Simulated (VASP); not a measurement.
# Si4H26C5O5 in VASP: notebook

Runs on Si4H26C5O5. Level: PBE+D3(BJ). Tasks: single point.

Everything below comes from runs of VASP 6.6.1. Logs are shortened: lines on timing, memory, paths and dates and some standing lists are left out, and cuts for length are marked.

## (1) The cell of the first run

The cell holds a disordered packing, 40 atoms: a = 8.763 Å, b = 8.763 Å, c = 8.763 Å, α = 90.00°, β = 90.00°, γ = 90.00°.

## (2) Single point, PBE+D3(BJ)

Input file INCAR:

```
  PREC = Accurate
  ENCUT = 520
  EDIFF = 1E-6
  ISMEAR = -1
  SIGMA = 0.02
  LREAL = Auto
  LASPH = T
  NELM = 120
  ALGO = Normal
  ISIF = 2
  LWAVE = F
  LCHARG = F
  GGA = PE
  IVDW = 12
  NBANDS = 72
  GGA_COMPAT = F
```

Input file KPOINTS:

```
regular mesh
0
Gamma
  1 1 1
```

Input file POSCAR:

```
Si4H26C5O5
1.0
    8.7633810000      0.0000000000      0.0000000000
    0.0000000000      8.7633810000      0.0000000000
    0.0000000000      0.0000000000      8.7633810000
Si H O C
4 26 5 5
Direct
    0.5154175084      0.5439224884      0.3186783731
    0.6630660016      0.2863734899      0.7126016774
    0.9690894416      0.6636137354      0.0608212743
    0.8557199556      0.2043503529      0.2653542052
    0.6501029682      0.4760719635      0.3964565731
    0.3794083585      0.4362129183      0.3185984953
    0.4922072885      0.6942297727      0.3857072972
    0.5753144819      0.5852421571      0.1655297196
    0.7225407637      0.4409257112      0.6884785678
    0.5370301713      0.3168069493      0.8153474099
    0.6004417701      0.1876672942      0.5874216812
    0.7750547420      0.1914329641      0.8026468323
    0.9787090165      0.5116632496     -0.0307073263
    0.8100982943      0.6709282639      0.1482989271
    1.0941781488      0.6938874391      0.1782302972
    0.9590818886      0.7991550293     -0.0436247152
    0.7704902936      0.2731251785      0.1471007594
    0.9632697700      0.3092185539      0.3535393474
    0.7417456801      0.1278045540      0.3667306032
    0.9421591963      0.0806423913      0.1952899229
   -0.0130885557      0.7177480929      0.5283691306
   -0.0762376987      0.5010965517      0.5642799280
    0.4969999593      0.7481701412      0.6818487066
    0.4285902895      0.7698398598      0.8782340971
    0.2013606392      0.1157544103      0.4009525547
    0.1231944611     -0.0793529347      0.3631817446
    0.4295260014      0.1095809939      0.2428514748
    0.5315071888      0.1090789046      0.0485314971
    0.2478381346      0.3995261646      0.8261993858
    0.2229048355      0.1834565906      0.8058419462
    0.1468268925      0.5632643383      0.5755997600
    0.4812640236      0.9658486833      0.7563747371
    0.1067738582     -0.0051007710      0.5843064452
    0.4858741164     -0.0976107281      0.1456173137
    0.3097434655      0.2671457512      1.0018165363
    0.0147203459      0.5974178231      0.5567599994
    0.4675478562      0.8316995461      0.7714260056
    0.1528519643      0.0049067820      0.4471105387
    0.4804880673      0.0414451911      0.1442251569
    0.2571838426      0.2822768975      0.8747308830
```

Potentials or basis: VASP PAW PBE potentials, release 64 (Si, H, O, C).

Command:

```sh
> cat potpaw_PBE.64/Si/POTCAR potpaw_PBE.64/H/POTCAR potpaw_PBE.64/O/POTCAR potpaw_PBE.64/C/POTCAR > POTCAR
> mpirun -np 1 vasp_gam > vasp.out
```

OUTCAR:

```text
PREC = Accurate
   ENCUT = 520
   EDIFF = 1E-6
   ISMEAR = -1
   LREAL = Auto
   LASPH = T
   NELM = 120
   ISIF = 2
   GGA = PE
   IVDW = 12
 IVDW          = 12

 ion  position               nearest neighbor table
   1  0.515  0.544  0.319-   7 1.46   8 1.49   5 1.49   6 1.52
   2  0.663  0.286  0.713-  10 1.45   9 1.47  11 1.50  12 1.51
   3  0.969  0.664  0.061-  16 1.50  15 1.53  13 1.56  14 1.59
   4  0.856  0.204  0.265-  17 1.41  20 1.46  19 1.50  18 1.53
   5  0.650  0.476  0.396-   1 1.49
   6  0.379  0.436  0.319-   1 1.52
   7  0.492  0.694  0.386-   1 1.46
   8  0.575  0.585  0.166-   1 1.49
   9  0.723  0.441  0.688-   2 1.47
  10  0.537  0.317  0.815-   2 1.45
[... 23 lines left out ...]
  34  0.486  0.902  0.146-  39 1.22
  35  0.310  0.267  0.002-  40 1.21
  36  0.015  0.597  0.557-  21 1.11  22 1.16  31 1.21
  37  0.468  0.832  0.771-  23 1.10  24 1.13  32 1.19
  38  0.153  0.005  0.447-  26 1.07  25 1.13  33 1.27
  39  0.480  0.041  0.144-  28 1.12  27 1.14  34 1.22
  40  0.257  0.282  0.875-  30 1.10  29 1.12  35 1.21

  LATTYP: Found a simple cubic cell.
 ALAT       =     8.7633810000

  Lattice vectors:

 A1 = (   8.7633810000,   0.0000000000,   0.0000000000)
 A2 = (   0.0000000000,   8.7633810000,   0.0000000000)
 A3 = (   0.0000000000,   0.0000000000,   8.7633810000)

Analysis of symmetry for initial positions (statically):
=====================================================================
 Subroutine PRICEL returns:
 Original cell was already a primitive cell.

 Routine SETGRP: Setting up the symmetry group for a
 simple cubic supercell.

 Subroutine GETGRP returns: Found  1 space group operations
 (whereof  1 operations were pure point group operations)
 out of a pool of 48 trial point group operations.

The static configuration has the point symmetry C_1 .

Analysis of symmetry for dynamics (positions and initial velocities):
=====================================================================
 Subroutine PRICEL returns:
 Original cell was already a primitive cell.

 Routine SETGRP: Setting up the symmetry group for a
 simple cubic supercell.

 Subroutine GETGRP returns: Found  1 space group operations
 (whereof  1 operations were pure point group operations)
 out of a pool of 48 trial point group operations.

The dynamic configuration has the point symmetry C_1 .

 Subroutine INISYM returns: Found  1 space group operations
 (whereof  1 operations are pure point group operations),
 and found     1 'primitive' translations

----------------------------------------------------------------------------------------

                                     Primitive cell

  volume of cell :     673.0000

  direct lattice vectors                    reciprocal lattice vectors
     8.763381000  0.000000000  0.000000000     0.114111209  0.000000000  0.000000000
     0.000000000  8.763381000  0.000000000     0.000000000  0.114111209  0.000000000
     0.000000000  0.000000000  8.763381000     0.000000000  0.000000000  0.114111209

  length of vectors
     8.763381000  8.763381000  8.763381000     0.114111209  0.114111209  0.114111209

  position of ions in fractional coordinates (direct lattice)
     0.515417508  0.543922488  0.318678373
     0.663066002  0.286373490  0.712601677
     0.969089442  0.663613735  0.060821274
     0.855719956  0.204350353  0.265354205
     0.650102968  0.476071963  0.396456573
     0.379408359  0.436212918  0.318598495
[... 32 lines left out ...]
     0.480488067  0.041445191  0.144225157
     0.257183843  0.282276897  0.874730883

  ion indices of the primitive-cell ions
   primitive index   ion index
                 1           1
                 2           2
                 3           3
                 4           4
                 5           5
                 6           6
[... 32 lines left out ...]
                39          39
                40          40

----------------------------------------------------------------------------------------

 KPOINTS: regular mesh

Automatic generation of k-mesh.
 Grid dimensions read from file:
 generate k-points for:    1    1    1

 Generating k-lattice:

  Cartesian coordinates                     Fractional coordinates (reciprocal lattice)
     0.114111209  0.000000000  0.000000000     1.000000000  0.000000000  0.000000000
     0.000000000  0.114111209  0.000000000     0.000000000  1.000000000  0.000000000
     0.000000000  0.000000000  0.114111209     0.000000000  0.000000000  1.000000000

  Length of vectors
     0.114111209  0.114111209  0.114111209

  Shift w.r.t. Gamma in fractional coordinates (k-lattice)
     0.000000000  0.000000000  0.000000000

 Subroutine IBZKPT returns following result:
 ===========================================

 Found      1 irreducible k-points:

 Following reciprocal coordinates:
            Coordinates               Weight
  0.000000  0.000000  0.000000      1.000000
   k-points           NKPTS =      1   k-points in BZ     NKDIM =      1   number of bands    NBANDS=     72
   number of dos      NEDOS =    301   number of ions     NIONS =     40
   total plane-waves  NPLWV = 343000
   dimension x,y,z NGX =    70 NGY =   70 NGZ =   70
   dimension x,y,z NGXF=   140 NGYF=  140 NGZF=  140
   ions per type =               4  26   5   5
   NGX,Y,Z   is equivalent  to a cutoff of  13.28, 13.28, 13.28 a.u.
   NGXF,Y,Z  is equivalent  to a cutoff of  26.56, 26.56, 26.56 a.u.
 SYSTEM =  unknown system
   PREC   = accura    normal or accurate (medium, high low for compatibility)
   ISTART =      0    job   : 0-new  1-cont  2-samecut
   ICHARG =      2    charge: 1-file 2-atom 10-const
   ISPIN  =      1    spin polarized calculation?
   LNONCOLLINEAR =      F non collinear calculations
   LSORBIT =      F    spin-orbit coupling
   LASPH  =      T    aspherical Exc in radial PAW
   ENCUT  =  520.0 eV  38.22 Ry    6.18 a.u.  16.29 16.29 16.29*2*pi/ulx,y,z
   NELM   =    120;   NELMIN=  2; NELMDL= -5     # of ELM steps
   EDIFF  = 0.1E-05   stopping-criterion for ELM
   LREAL  =      T    real-space projection
   EDIFFG = 0.1E-04   stopping-criterion for IOM
   NSW    =      0    number of steps for IOM
   IBRION =     -1    ionic relax: 0-MD 1-quasi-New 2-CG
   NFREE  =      0    steps in history (QN), initial steepest desc. (CG)
   ISIF   =      2    stress and relaxation
   ISYM   =      2    0-nonsym 1-usesym 2-fastsym
   POTIM  = 0.5000    time-step for ionic-motion
   TEBEG  =    0.0;   TEEND  =   0.0 temperature during run
   PSTRESS=    0.0 pullay stress
   NELECT =      92.0000    total number of electrons
   NUPDOWN=      -1.0000    fix difference up-down
   EMIN   =  10.00;   EMAX   =-10.00  energy-range for DOS
   EFERMI =   0.00;   METHOD = LEGACY
   ISMEAR =    -1;   SIGMA  =   0.02  broadening in eV -4-tet -1-fermi 0-gaus
   EFERMI_NEDOS =   21; number of points for ismear=-14 and -15
   IALGO  =     38    algorithm
   IMIX   =      4    mixing-type and parameters
     AMIX     =   0.40;   BMIX     =  1.00
     AMIX_MAG =   1.60;   BMIX_MAG =  1.00
  volume/ion in A,a.u.               =      16.83       113.54
  Fermi-wavevector in a.u.,A,eV,Ry     =   0.843333  1.593668  9.676606  0.711210
  Thomas-Fermi vector in A             =   1.958184
   LORBIT       =      0    0 simple, 1 ext, 2 COOP (PROOUT), +10 PAW based schemes
   GGA     = PE    functional components
   LHFCALC =     F    Hartree Fock is set to
   AEXX    =    0.0000 exact exchange contribution
   IVDW    =    12    specifies the selected vdW correction
   LEPSILON=     F    determine dielectric tensor
   LRPA    =     F    only Hartree local field effects (RPA)
 non-spin polarized calculation
  energy-cutoff  :      520.00
  volume of cell :      673.00
 maximum number of plane-waves:      9019
 NGX is ok and might be reduce to    70
   NGX = 33   NGY = 33   NGZ = 33

 number of electron      92.0000004 magnetization

 Free energy of the ion-electron system (eV)
  ---------------------------------------------------
  ext. energy  EPLUGINS =         0.00000000
  ---------------------------------------------------
  free energy    TOTEN  =      -185.87955921 eV

  energy without entropy =     -185.87955921  energy(sigma->0) =     -185.87955921

 E-fermi :  -2.4842     XC(G=0):  -5.7413

 val. band max:       -2.9706670530   @ k =   0.0000   0.0000   0.0000
 cond. band min:      -0.3746200439   @ k =   0.0000   0.0000   0.0000
 fundamental gap:      2.5960470092
 Fermi energy:        -2.4841603063

 k-point     1 :       0.0000    0.0000    0.0000
  band No.  band energies     occupation
      1     -24.0322      2.00000
      2     -23.9390      2.00000
      3     -23.6783      2.00000
      4     -23.4000      2.00000
      5     -23.1918      2.00000
      6     -13.2207      2.00000
[... 50 lines left out ...]
     57       2.5794      0.00000
     58       2.6279      0.00000
 [bands above 58 left out]

------------------------ aborting loop because EDIFF is reached ----------------------------------------

 Edisp (eV)   -1.48040

 E8    (eV) :    -0.3836

  FORCE on cell =-STRESS in cart. coord.  units (eV):
  Direction    XX          YY          ZZ          XY          YZ          ZX
  --------------------------------------------------------------------------------------
  -------------------------------------------------------------------------------------
  Total      -1.46795    -0.96437    -2.28399    -3.39789    -1.00206     1.41240
  in kB      -3.49468    -2.29583    -5.43738    -8.08919    -2.38555     3.36242
  external pressure =       -3.74 kB  Pullay stress =        0.00 kB

 VOLUME and BASIS-vectors are now :
 -----------------------------------------------------------------------------
  energy-cutoff  :      520.00
  volume of cell :      673.00
      direct lattice vectors                 reciprocal lattice vectors
     8.763381000  0.000000000  0.000000000     0.114111209  0.000000000  0.000000000
     0.000000000  8.763381000  0.000000000     0.000000000  0.114111209  0.000000000
     0.000000000  0.000000000  8.763381000     0.000000000  0.000000000  0.114111209

 POSITION                                       TOTAL-FORCE (eV/Angst)
 -----------------------------------------------------------------------------------
      4.51680      4.76660      2.79270         0.175898     -0.272298     -0.497519
      5.81070      2.50960      6.24480        -0.021702     -1.062576      0.479323
      8.49250      5.81550      0.53300        -1.237872      0.039426      0.481996
      7.49900      1.79080      2.32540         0.438371     -0.431042      1.442284
      5.69710      4.17200      3.47430        -0.013486     -0.259900      0.201239
      3.32490      3.82270      2.79200         0.408110      0.385279      0.033591
[... 32 lines left out ...]
      4.21070      0.36320      1.26390         0.246045      0.292326      0.282444
      2.25380      2.47370      7.66560         0.156836      0.581693     -0.163636
 -----------------------------------------------------------------------------------
    total drift:                                0.003172     -0.007235     -0.017666

  FREE ENERGIE OF THE ION-ELECTRON SYSTEM (eV)
  ---------------------------------------------------
  free  energy   TOTEN  =      -187.3599594969 eV

  energy  without entropy=     -187.3599594969  energy(sigma->0) =     -187.35995950
```

Run time: 3.6 min. Hardware: 1 thread of Intel Xeon (Emerald Rapids), shared host; peak memory 0.68 GiB.

What came out:

```yaml
Free_energy: -187.3600 eV
Pressure: -0.4 GPa
Largest_force: 4.020 eV/Å
Band_gap_on_the_k_mesh: 2.60 eV
Dispersion_energy_per_atom: -0.037 eV
```

Forces in eV/Å, atoms in the order of the input:
```
Si   0.176 -0.272 -0.498
Si  -0.022 -1.063  0.479
Si  -1.238  0.039  0.482
Si   0.438 -0.431  1.442
H   -0.013 -0.260  0.201
H    0.408  0.385  0.034
H   -0.413  0.382  0.558
H   -0.244 -0.321 -0.273
H    0.357  0.262 -0.548
H   -0.560  0.090  0.448
H    0.297  0.556 -0.114
H    0.003  0.227 -0.229
H    0.131  0.832  0.595
H    1.229 -0.253 -0.562
H   -0.249 -0.347 -0.474
H    0.222 -0.240 -0.064
H   -0.654  0.987 -1.107
H   -0.453 -0.248 -0.328
H    0.176  0.138  0.128
H    0.534 -0.437 -0.247
H   -0.554 -0.011  0.074
H    0.434  1.274 -0.116
H    0.135 -0.044 -0.623
H   -0.027  0.718 -0.068
H    0.147 -0.656  0.413
H    0.088 -1.058 -0.633
H    0.188 -0.328 -0.595
H   -0.174 -0.080  0.250
H   -0.203 -0.146 -0.290
H   -0.224 -0.239 -0.363
O    1.093 -0.261  0.274
O    0.057  2.156 -0.061
O    1.365  0.064 -3.131
O   -0.233  0.138  0.012
O    0.005 -0.215  0.892
C   -0.877 -0.925 -0.210
C   -0.224 -2.891  0.776
C   -1.527  1.603  3.356
C    0.246  0.292  0.282
C    0.157  0.582 -0.164
```

Levels at points of the mesh, in eV from the valence-band top:
| k point | band 42 | band 43 | band 44 | band 45 | band 46 | band 47 | band 48 | band 49 | band 50 | band 51 |
| --- | --- | --- | --- | --- | --- | --- | --- | --- | --- | --- |
| (0.00, 0.00, 0.00) | -0.69 | -0.36 | -0.29 | -0.20 | 0.00 | 2.60 | 3.16 | 3.32 | 3.50 | 3.59 |

Caveat: the k points lie up to 0.72 Å⁻¹ apart.

## (3) Single point, PBE+D3(BJ)

INCAR is that of step 2.

KPOINTS is that of step 2.

Input file POSCAR:

```
Si4H26C5O5
1.0
    8.7633810000      0.0000000000      0.0000000000
    0.0000000000      8.7633810000      0.0000000000
    0.0000000000      0.0000000000      8.7633810000
Si H O C
4 26 5 5
Direct
    0.4690198908      0.5359347037      0.3309110947
    0.6839939973      0.2958675424      0.7018638126
    0.9349587790      0.6631801128      0.0507794880
    0.8763170288      0.1968760687      0.2339622116
    0.6219403219      0.4679700677      0.2830300314
    0.3656351356      0.4098418179      0.3826377057
    0.4941814124      0.6370486460      0.4638734753
    0.4027669229      0.6298368175      0.1982111699
    0.7957545153      0.4293091901      0.7248458101
    0.5374523828      0.3579554512      0.7539327572
    0.6609777665      0.2543082402      0.5313360220
    0.7273220233      0.1573365348      0.7781015113
    0.9341257672      0.5480304919     -0.0810303694
    0.8026125990      0.6271209708      0.1561954227
    1.0781227017      0.6330889870      0.1384967742
    0.9258527046      0.8240198617     -0.0108291537
    0.8536203093      0.3132238573      0.1099005053
    0.9617064464      0.2719612442      0.3616754766
    0.7250968547      0.1290825995      0.2991767675
    0.9743842017      0.0643473107      0.1858186926
    0.0152909020      0.7084023849      0.5219903140
    0.0269987120      0.4992821834      0.4728768497
    0.5425531539      0.7176568039      0.7549825804
    0.5328537011      0.8567697787      0.9241980920
    0.2448370098      0.1247463736      0.4421809345
    0.2477468457     -0.0869413301      0.3911389908
    0.4520515541      0.1343203040      0.2012008835
    0.5899663612      0.1088849155      0.0518977778
    0.1551113663      0.3686362604      0.8451532576
    0.2680814631      0.1967847798      0.8068118914
    0.1527378531      0.5759877381      0.6489960895
    0.5507349275      0.9509115260      0.7208747400
    0.0752335200      0.0054887491      0.5373610939
    0.4798604557     -0.0891208542      0.1411783877
    0.2749509579      0.2643043821      1.0315196840
    0.0607984521      0.5946791541      0.5460107235
    0.5429981876      0.8380669516      0.8013345534
    0.1932815656      0.0127576332      0.4578826368
    0.5061174449      0.0497753093      0.1319924353
    0.2291238964      0.2806451072      0.8954078340
```

Potentials or basis: VASP PAW PBE potentials, release 64 (Si, H, O, C).

Command:

```sh
> cat potpaw_PBE.64/Si/POTCAR potpaw_PBE.64/H/POTCAR potpaw_PBE.64/O/POTCAR potpaw_PBE.64/C/POTCAR > POTCAR
> mpirun -np 1 vasp_gam > vasp.out
```

Wall time 2.3 min (1 thread of Intel Xeon 8481C, shared host); peak memory 0.68 GiB.

The run converged. Its results:

* Free energy: -187.6475 eV
* Pressure: -1.3 GPa
* Largest force: 3.265 eV/Å
* Band gap on the k mesh: 2.70 eV
* Dispersion energy per atom: -0.037 eV

Forces in eV/Å, atoms in the order of the input:
```
Si   0.137  0.021 -0.685
Si   0.104  0.955 -1.528
Si  -0.194 -0.511 -0.322
Si  -0.227 -0.445  0.589
H   -0.494  0.157  0.133
H    0.025  0.074 -0.169
H    0.079  0.160  0.146
H    0.212 -0.547  0.609
H   -0.256 -0.632 -0.213
H   -0.438  0.017  0.298
H    0.240  0.379  0.851
H    0.390 -0.564  0.657
H   -0.081  0.514  0.463
H    0.248  0.216 -0.303
H    0.021  0.206 -0.017
H    0.041 -0.351  0.170
H   -0.100 -0.313  0.096
H   -0.173  0.041 -0.075
H    0.811  0.504 -0.467
H   -0.198  0.238 -0.157
H   -0.342  0.507 -0.153
H   -0.307 -0.399 -0.364
H    0.051  0.371  0.015
H    0.020 -0.574  0.550
H    0.586  0.502 -0.140
H   -0.577  0.639  0.770
H   -0.798  0.577  1.022
H   -0.335 -0.935  0.004
H   -0.236  0.557  0.662
H   -0.015  0.075  0.265
O    0.014 -0.075  0.144
O   -0.065  0.096 -0.855
O    1.817 -0.488 -1.136
O    0.368  1.708 -0.139
O   -1.363  0.853 -2.842
C    0.637  0.001  0.391
C   -0.097 -0.181 -0.050
C   -1.737 -0.727  0.535
C    0.619 -1.149 -0.632
C    1.611 -1.477  1.877
```

Stress tensor (GPa, compression positive):
```
-1.27 -0.19  0.03
-0.19 -1.11  0.20
 0.03  0.20 -1.46
```

Levels at points of the mesh, in eV from the valence-band top:
| k point | band 44 | band 45 | band 46 | band 47 | band 48 | band 49 |
| --- | --- | --- | --- | --- | --- | --- |
| (0.00, 0.00, 0.00) | -0.59 | -0.40 | 0.00 | 2.70 | 2.80 | 2.98 |

Caveat: the k points lie up to 0.72 Å⁻¹ apart.
